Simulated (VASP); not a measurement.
H22C11O5, 38 atoms in the cell. The cell holds a disordered packing, 38 atoms: a = 7.611 Å, b = 7.611 Å, c = 7.611 Å, α = 90.00°, β = 90.00°, γ = 90.00°. 

```yaml
Program: VASP 6.6.1
Task: single point
Functional: PBE
Dispersion: D3(BJ)
Potentials_or_basis: VASP PAW PBE potentials, release 64 (C, H, O)
Cutoff: 520 eV
k_mesh: 1 × 1 × 1
Occupations: fermi-dirac, width 0.02 eV
Spin: no spin polarisation
Dipole_correction: no
Further_INCAR_settings: LREAL = Auto; ALGO = Normal; EDIFF = 1e-06; NBANDS = 73
```

Potentials or basis: VASP PAW PBE potentials, release 64 (C, H, O).

Command:

```sh
$ cat potpaw_PBE.64/C/POTCAR potpaw_PBE.64/H/POTCAR potpaw_PBE.64/O/POTCAR > POTCAR
$ mpirun -np 1 vasp_gam > vasp.out
```

Hardware: 1 thread of Intel(R) Xeon(R) Processor (Emerald Rapids), with other jobs on the host.

Problem. Estimate the wall time of this run.

Solution. It took 71 s on 1 thread of Intel(R) Xeon(R) Processor (Emerald Rapids), on a shared host, peak memory 0.52 GiB. Counts: scf iterations 16, k points 1.
